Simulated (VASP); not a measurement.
# Lu (Pm-3m) in VASP: further runs

Lu is run at these levels: r2SCAN; tasks: single point.

All numbers are computed with VASP 6.6.1; they aren't measurements. Logs are shortened: lines on timing, memory, paths and dates and some standing lists are left out, and cuts for length are marked.

## Step 1: The cell of the first run

Symmetry: Pm-3m, No. 221, cubic system. Conventional cell: a = 3.174 Å, b = 3.174 Å, c = 3.174 Å, α = 90.00°, β = 90.00°, γ = 90.00°. Within 4.2 Å of Lu (site symmetry m-3m) lie 6 Lu at 3.17 Å.

This isn't the form of Lu at room conditions, which is hcp.

## Step 2: Single point, r2SCAN

Contents of POSCAR:

```
Lu
1.0
    3.1737180030      0.0000000000      0.0000000000
    0.0000000000      3.1737180030      0.0000000000
    0.0000000000      0.0000000000      3.1737180030
Lu
1
Direct
    0.0000000000      0.0000000000      0.0000000000
```

Contents of INCAR.step1:

```
SYSTEM = Lu
PREC     = Accurate       ! precision mode
ENCUT    = 660            ! plane-wave cutoff, eV
ISMEAR   = -1             ! smearing method
SIGMA    = 0.1            ! smearing width, eV
LREAL    = .False.        ! projectors in reciprocal space
LASPH    = .True.         ! aspherical terms in the spheres
NELM     = 120            ! most SCF steps
NBANDS   = 18             ! bands
GGA      = PE             ! functional
ALGO     = Normal         ! electronic algorithm
EDIFF    = 1E-5           ! SCF threshold, eV
LWAVE    = .True.         ! write WAVECAR
LCHARG   = .False.        ! write CHGCAR
GGA_COMPAT= .False.
```

Contents of INCAR.step2:

```
SYSTEM = Lu
PREC     = Accurate       ! precision mode
ENCUT    = 660            ! plane-wave cutoff, eV
EDIFF    = 1E-6           ! SCF threshold, eV
ISMEAR   = -1             ! smearing method
SIGMA    = 0.1            ! smearing width, eV
LREAL    = .False.        ! projectors in reciprocal space
LASPH    = .True.         ! aspherical terms in the spheres
NELM     = 120            ! most SCF steps
ALGO     = Normal         ! electronic algorithm
ISIF     = 2              ! what is computed and relaxed
LWAVE    = .False.        ! write WAVECAR
LCHARG   = .False.        ! write CHGCAR
METAGGA  = R2SCAN         ! meta-GGA
LMIXTAU  = .True.       
NBANDS   = 18             ! bands
ISTART   = 1            
GGA_COMPAT= .False.
```

Contents of KPOINTS:

```
Automatic mesh
0
Gamma
  8 8 8
  0 0 0
```

Potentials or basis: VASP PAW PBE potentials, release 64 (Lu).

The run is started by

```console
> cat potpaw_PBE.64/Lu/POTCAR > POTCAR
> cp INCAR.step1 INCAR
> mpirun -np 1 vasp_std > vasp.out
> cp INCAR.step2 INCAR
> mpirun -np 1 vasp_std > vasp.out
```

OUTCAR:

```text
SYSTEM = Lu
   PREC = Accurate
   ENCUT = 660
   EDIFF = 1E-6
   ISMEAR = -1
   LREAL = .False.
   LASPH = .True.
   NELM = 120
   ISIF = 2
   METAGGA = R2SCAN
   ISTART = 1

 ion  position               nearest neighbor table
   1  0.000  0.000  0.000-

  LATTYP: Found a simple cubic cell.
 ALAT       =     3.1737180030

  Lattice vectors:

 A1 = (   3.1737180030,   0.0000000000,   0.0000000000)
 A2 = (   0.0000000000,   3.1737180030,   0.0000000000)
 A3 = (   0.0000000000,   0.0000000000,   3.1737180030)

Analysis of symmetry for initial positions (statically):
=====================================================================
 Subroutine PRICEL returns:
 Original cell was already a primitive cell.

 Routine SETGRP: Setting up the symmetry group for a
 simple cubic supercell.

 Subroutine GETGRP returns: Found 48 space group operations
 (whereof 48 operations were pure point group operations)
 out of a pool of 48 trial point group operations.

The static configuration has the point symmetry O_h .

Analysis of symmetry for dynamics (positions and initial velocities):
=====================================================================
 Subroutine PRICEL returns:
 Original cell was already a primitive cell.

 Routine SETGRP: Setting up the symmetry group for a
 simple cubic supercell.

 Subroutine GETGRP returns: Found 48 space group operations
 (whereof 48 operations were pure point group operations)
 out of a pool of 48 trial point group operations.

The dynamic configuration has the point symmetry O_h .

 Subroutine INISYM returns: Found 48 space group operations
 (whereof 48 operations are pure point group operations),
 and found     1 'primitive' translations

----------------------------------------------------------------------------------------

                                     Primitive cell

  volume of cell :      31.9672

  direct lattice vectors                    reciprocal lattice vectors
     3.173718003  0.000000000  0.000000000     0.315087856  0.000000000  0.000000000
     0.000000000  3.173718003  0.000000000     0.000000000  0.315087856  0.000000000
     0.000000000  0.000000000  3.173718003     0.000000000  0.000000000  0.315087856

  length of vectors
     3.173718003  3.173718003  3.173718003     0.315087856  0.315087856  0.315087856

  position of ions in fractional coordinates (direct lattice)
     0.000000000  0.000000000  0.000000000

  ion indices of the primitive-cell ions
   primitive index   ion index
                 1           1

----------------------------------------------------------------------------------------

 KPOINTS: Automatic mesh

Automatic generation of k-mesh.
 Grid dimensions read from file:
 generate k-points for:    8    8    8

 Generating k-lattice:

  Cartesian coordinates                     Fractional coordinates (reciprocal lattice)
     0.039385982  0.000000000  0.000000000     0.125000000  0.000000000  0.000000000
     0.000000000  0.039385982  0.000000000     0.000000000  0.125000000  0.000000000
     0.000000000  0.000000000  0.039385982     0.000000000  0.000000000  0.125000000

  Length of vectors
     0.039385982  0.039385982  0.039385982

  Shift w.r.t. Gamma in fractional coordinates (k-lattice)
     0.000000000  0.000000000  0.000000000

 Subroutine IBZKPT returns following result:
 ===========================================

 Found     35 irreducible k-points:

 Following reciprocal coordinates:
            Coordinates               Weight
  0.000000  0.000000  0.000000      1.000000
  0.125000  0.000000  0.000000      6.000000
  0.250000  0.000000  0.000000      6.000000
  0.375000  0.000000  0.000000      6.000000
  0.500000  0.000000  0.000000      3.000000
  0.125000  0.125000  0.000000     12.000000
[... 16 lines left out ...]
  0.375000  0.375000  0.125000     24.000000
  0.500000  0.375000  0.125000     24.000000
 [... further k-points ...]
   k-points           NKPTS =     35   k-points in BZ     NKDIM =     35   number of bands    NBANDS=     18
   number of dos      NEDOS =    301   number of ions     NIONS =      1
   total plane-waves  NPLWV =  21952
   dimension x,y,z NGX =    28 NGY =   28 NGZ =   28
   dimension x,y,z NGXF=    56 NGYF=   56 NGZF=   56
   ions per type =               1
   NGX,Y,Z   is equivalent  to a cutoff of  14.67, 14.67, 14.67 a.u.
   NGXF,Y,Z  is equivalent  to a cutoff of  29.33, 29.33, 29.33 a.u.
 SYSTEM =  Lu
   PREC   = accura    normal or accurate (medium, high low for compatibility)
   ISTART =      1    job   : 0-new  1-cont  2-samecut
   ICHARG =      0    charge: 1-file 2-atom 10-const
   ISPIN  =      1    spin polarized calculation?
   LNONCOLLINEAR =      F non collinear calculations
   LSORBIT =      F    spin-orbit coupling
   LASPH  =      T    aspherical Exc in radial PAW
   ENCUT  =  660.0 eV  48.51 Ry    6.96 a.u.   6.65  6.65  6.65*2*pi/ulx,y,z
   NELM   =    120;   NELMIN=  2; NELMDL=  0     # of ELM steps
   EDIFF  = 0.1E-05   stopping-criterion for ELM
   LREAL  =      F    real-space projection
   EDIFFG = 0.1E-04   stopping-criterion for IOM
   NSW    =      0    number of steps for IOM
   IBRION =     -1    ionic relax: 0-MD 1-quasi-New 2-CG
   NFREE  =      0    steps in history (QN), initial steepest desc. (CG)
   ISIF   =      2    stress and relaxation
   ISYM   =      2    0-nonsym 1-usesym 2-fastsym
   POTIM  = 0.5000    time-step for ionic-motion
   TEBEG  =    0.0;   TEEND  =   0.0 temperature during run
   PSTRESS=    0.0 pullay stress
   NELECT =      25.0000    total number of electrons
   NUPDOWN=      -1.0000    fix difference up-down
   EMIN   =  10.00;   EMAX   =-10.00  energy-range for DOS
   EFERMI =   0.00;   METHOD = LEGACY
   ISMEAR =    -1;   SIGMA  =   0.10  broadening in eV -4-tet -1-fermi 0-gaus
   EFERMI_NEDOS =   21; number of points for ismear=-14 and -15
   IALGO  =     38    algorithm
   IMIX   =      4    mixing-type and parameters
     AMIX     =   0.40;   BMIX     =  1.00
     AMIX_MAG =   1.60;   BMIX_MAG =  1.00
  volume/ion in A,a.u.               =      31.97       215.73
  Fermi-wavevector in a.u.,A,eV,Ry     =   1.508296  2.850266 30.952655  2.274956
  Thomas-Fermi vector in A             =   2.618769
   LORBIT       =      0    0 simple, 1 ext, 2 COOP (PROOUT), +10 PAW based schemes
   METAGGA = R2SCAN    functional components
   LHFCALC =     F    Hartree Fock is set to
   AEXX    =    0.0000 exact exchange contribution
   IVDW    =     0    specifies the selected vdW correction
   LEPSILON=     F    determine dielectric tensor
   LRPA    =     F    only Hartree local field effects (RPA)
 non-spin polarized calculation
  energy-cutoff  :      660.00
  volume of cell :       31.97
 maximum number of plane-waves:      1245
 NGX is ok and might be reduce to    28

 number of electron      25.0000000 magnetization

 Free energy of the ion-electron system (eV)
  ---------------------------------------------------
  ext. energy  EPLUGINS =         0.00000000
  ---------------------------------------------------
  free energy    TOTEN  =       -37.13942549 eV

  energy without entropy =      -37.06420663  energy(sigma->0) =      -37.10181606

 E-fermi :   1.8847     XC(G=0): -11.0810

 val. band max:        1.8809783676   @ k =   0.3750   0.3750   0.1250
 cond. band min:       1.8874471740   @ k =   0.3750   0.2500   0.1250
 fundamental gap:      0.0064688063
 Fermi energy:         1.8846849173

 k-point     1 :       0.0000    0.0000    0.0000
  band No.  band energies     occupation
      1     -56.6189      2.00000
      2     -26.3575      2.00000
      3     -26.3575      2.00000
      4     -26.3575      2.00000
      5      -4.1839      2.00000
      6      -3.8341      2.00000
[... 10 lines left out ...]
     17       8.3142      0.00000
     18      13.1537      0.00000

 k-point     2 :       0.1250    0.0000    0.0000
  band No.  band energies     occupation
      1     -56.6144      2.00000
      2     -26.4466      2.00000
      3     -26.3499      2.00000
      4     -26.3499      2.00000
      5      -3.8505      2.00000
      6      -3.8399      2.00000
[... 10 lines left out ...]
     17       8.3581      0.00000
     18      11.6361      0.00000

 k-point     3 :       0.2500    0.0000    0.0000
  band No.  band energies     occupation
      1     -56.6033      2.00000
      2     -26.6564      2.00000
      3     -26.3316      2.00000
      4     -26.3316      2.00000
      5      -3.8553      2.00000
      6      -3.8536      2.00000
[... 10 lines left out ...]
     17       8.4662      0.00000
     18       9.9642      0.00000

 k-point     4 :       0.3750    0.0000    0.0000
  band No.  band energies     occupation
      1     -56.5921      2.00000
      2     -26.8588      2.00000
      3     -26.3132      2.00000
      4     -26.3132      2.00000
      5      -3.8844      2.00000
      6      -3.8667      2.00000
[... 10 lines left out ...]
     17       8.5776      0.00000
     18       9.8935      0.00000

 k-point     5 :       0.5000    0.0000    0.0000
  band No.  band energies     occupation
      1     -56.5875      2.00000
      2     -26.9406      2.00000
      3     -26.3056      2.00000
      4     -26.3056      2.00000
      5      -3.8955      2.00000
      6      -3.8719      2.00000
[... 10 lines left out ...]
     17       8.6248      0.00000
     18      10.5445      0.00000

 k-point     6 :       0.1250    0.1250    0.0000
  band No.  band energies     occupation
      1     -56.6098      2.00000
      2     -26.4431      2.00000
      3     -26.4338      2.00000
      4     -26.3424      2.00000
      5      -3.8380      2.00000
      6      -3.8337      2.00000
[... 307 lines left out ...]
 k-point    21 :       0.3750    0.2500    0.1250
  band No.  band energies     occupation
      1     -56.5723      2.00000
      2     -26.8106      2.00000
      3     -26.5904      2.00000
      4     -26.3716      2.00000
      5      -3.8701      2.00000
      6      -3.8426      2.00000
[... 10 lines left out ...]
     17       6.4317      0.00000
     18      11.0919      0.00000

 k-point    22 :       0.5000    0.2500    0.1250
  band No.  band energies     occupation
      1     -56.5677      2.00000
      2     -26.8899      2.00000
      3     -26.5808      2.00000
      4     -26.3636      2.00000
      5      -3.8804      2.00000
      6      -3.8432      2.00000
[... 10 lines left out ...]
     17       6.7942      0.00000
     18      10.6358      0.00000

 k-point    23 :       0.3750    0.3750    0.1250
  band No.  band energies     occupation
      1     -56.5614      2.00000
      2     -26.7880      2.00000
      3     -26.7795      2.00000
      4     -26.3528      2.00000
      5      -3.8670      2.00000
      6      -3.8653      2.00000
[... 10 lines left out ...]
     17       6.4754      0.00000
     18      11.0288      0.00000

 k-point    24 :       0.5000    0.3750    0.1250
  band No.  band energies     occupation
      1     -56.5569      2.00000
      2     -26.8620      2.00000
      3     -26.7727      2.00000
      4     -26.3449      2.00000
      5      -3.8756      2.00000
      6      -3.8648      2.00000
[... 10 lines left out ...]
     17       7.2096      0.00000
     18      10.4520      0.00000

 [... further k-points ...]
[... 5 lines left out ...]
  --------------------------------------------------------------------------------------
  -------------------------------------------------------------------------------------
  Total        0.0325713      0.0325713      0.0325713     -0.0000000      0.0000000     -0.0000000
  in kB        1.6324510      1.6324510      1.6324510     -0.0000000      0.0000000     -0.0000000
  external PRESSURE =       1.6324510 kB  Pullay stress =       0.0000000 kB

 VOLUME and BASIS-vectors are now :
 -----------------------------------------------------------------------------
  energy-cutoff  :      660.00
  volume of cell :       31.97
      direct lattice vectors                 reciprocal lattice vectors
     3.173718003  0.000000000  0.000000000     0.315087856  0.000000000  0.000000000
     0.000000000  3.173718003  0.000000000     0.000000000  0.315087856  0.000000000
     0.000000000  0.000000000  3.173718003     0.000000000  0.000000000  0.315087856

 POSITION                                       TOTAL-FORCE (eV/Angst)
 -----------------------------------------------------------------------------------
      0.00000      0.00000      0.00000         0.000000      0.000000      0.000000
 -----------------------------------------------------------------------------------
    total drift:                               -0.000000      0.000000     -0.000000

  FREE ENERGIE OF THE ION-ELECTRON SYSTEM (eV)
  ---------------------------------------------------
  free  energy   TOTEN  =       -37.1394254874 eV

  energy  without entropy=      -37.0642066254  energy(sigma->0) =      -37.10181606
```

Run time: 96 s. Hardware: 1 thread of Intel Xeon (Emerald Rapids), shared host; peak memory 0.19 GiB.

Results:

```
Free energy            : -37.1394 eV
Pressure               : 0.2 GPa
Band gap on the k mesh : zero (an odd number of electrons rules out a gap without spin polarisation)
```

Caveat: the PAW data sets were made with another functional, which shifts forces and pressure a little; spin-orbit coupling is left out, which moves the levels of the heavy elements.

## Step 3: Single point, r2SCAN

This run uses another cell than the first one, of 31.65 Å³/atom.

Contents of POSCAR:

```
Lu
1.0
    3.1631034823      0.0000000000      0.0000000000
    0.0000000000      3.1631034823      0.0000000000
    0.0000000000      0.0000000000      3.1631034823
Lu
1
Direct
    0.0000000000      0.0000000000      0.0000000000
```

Contents of INCAR.step1:

```
SYSTEM = Lu
ALGO = Normal
EDIFF = 1E-5
ENCUT = 660
GGA = PE
GGA_COMPAT = .False.
ISMEAR = -1
LASPH = .True.
LCHARG = .False.
LREAL = .False.
LWAVE = .True.
NBANDS = 18
NELM = 120
PREC = Accurate
SIGMA = 0.1
```

Contents of INCAR.step2:

```
SYSTEM = Lu
ALGO = Normal
EDIFF = 1E-6
ENCUT = 660
GGA_COMPAT = .False.
ISIF = 2
ISMEAR = -1
ISTART = 1
LASPH = .True.
LCHARG = .True.
LELF = .True.
LMIXTAU = .True.
LREAL = .False.
LVHAR = .True.
LWAVE = .False.
METAGGA = R2SCAN
NBANDS = 18
NELM = 120
PREC = Accurate
SIGMA = 0.1
```

Contents of KPOINTS:

```
k-points
0
Gamma
  8 8 8
  0 0 0
```

Potentials or basis: VASP PAW PBE potentials, release 64 (Lu).

The run is started by

```console
> cat potpaw_PBE.64/Lu/POTCAR > POTCAR
> cp INCAR.step1 INCAR
> mpirun -np 1 vasp_std > vasp.out
> cp INCAR.step2 INCAR
> mpirun -np 1 vasp_std > vasp.out
```

It took 79 s on 1 thread of Intel Xeon 8481C, shared host; peak memory 0.19 GiB.

Results (log left out):

- Free energy: -37.1387 eV
- Pressure: 0.4 GPa
- Band gap on the k mesh: zero (an odd number of electrons rules out a gap without spin polarisation)

Levels at points of the mesh, in eV from the Fermi level:
```csv
k point,band 9,band 10,band 11,band 12,band 13,band 14,band 15,band 16
"(0.00, 0.00, 0.00)",-5.68,-5.68,-5.68,-5.64,-0.38,-0.38,6.49,6.49
"(0.50, 0.00, 0.00)",-5.66,-5.63,-5.63,-2.73,-0.66,0.49,3.49,3.49
"(0.50, 0.50, 0.00)",-5.68,-5.63,-5.62,-2.07,0.02,3.45,3.45,4.17
"(0.50, 0.50, 0.50)",-5.64,-5.64,-5.64,-0.52,-0.52,-0.52,6.30,8.32
```

Caveat: the PAW data sets were made with another functional, which shifts forces and pressure a little; spin-orbit coupling is left out, which moves the levels of the heavy elements.
